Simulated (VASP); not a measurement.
Wanted: the native input for a VASP 6.6.1 run.

* Task: single point
* Functional: PBE
* Potentials or basis: VASP PAW PBE potentials, release 64 (Fe_sv, O)
* Cutoff: 700 eV
* k mesh: 9 × 9 × 9
* Occupations: fermi-dirac, width 0.05 eV
* Spin: collinear spin, ferromagnetic start
* Starting moments: [3.0, 0.0] μB
* Fixed moment: 3 μB
* Dipole correction: no
* Further INCAR settings: ALGO = Normal; EDIFF = 1e-06; NBANDS = 22

The structure of FeO lies in POSCAR:

```
FeO
1.0
    0.0000000000      2.1554000000      2.1554000000
    2.1554000000      0.0000000000      2.1554000000
    2.1554000000      2.1554000000      0.0000000000
Fe O
1 1
Direct
    0.0000000000      0.0000000000      0.0000000000
    0.5000000000      0.5000000000      0.5000000000
```

One way to write it, as run:

INCAR

```
SYSTEM = FeO
PREC = Accurate
ENCUT = 700
EDIFF = 1E-6
ISMEAR = -1
SIGMA = 0.05
LREAL = .False.
LASPH = .True.
NELM = 200
ALGO = Normal
ISIF = 2
LWAVE = .False.
LCHARG = .True.
ISPIN = 2
MAGMOM = 3 0
LORBIT = 11
NUPDOWN = 3.0
LMAXMIX = 4
GGA = PE
LELF = .True.
LVHAR = .True.
NBANDS = 22
GGA_COMPAT = .False.
```

KPOINTS

```
regular mesh
0
Gamma
  9 9 9
  0 0 0
```

Potentials or basis: VASP PAW PBE potentials, release 64 (Fe_sv, O).

Launch:

```sh
$ cat potpaw_PBE.64/Fe_sv/POTCAR potpaw_PBE.64/O/POTCAR > POTCAR
$ mpirun -np 1 vasp_std > vasp.out
```

Results of the run:

- Pressure: -12.1 GPa
- Net moment: 3.00 μB per cell
- Site moments: Fe +2.75; O +0.08 μB
- Valence electrons inside the program's atomic spheres: Fe 13.66; O 4.96

Caveat: the cell stands under tension; the total moment is fixed, so each spin has its own Fermi level and the state may be an excited one; a cell with one magnetic atom can't hold antiferromagnetic order, which such compounds often take.

Run time: 34 s on 1 thread of AMD EPYC 9R45 96-Core Processor (Zen 5), with other jobs on the host, peak memory 0.16 GiB.
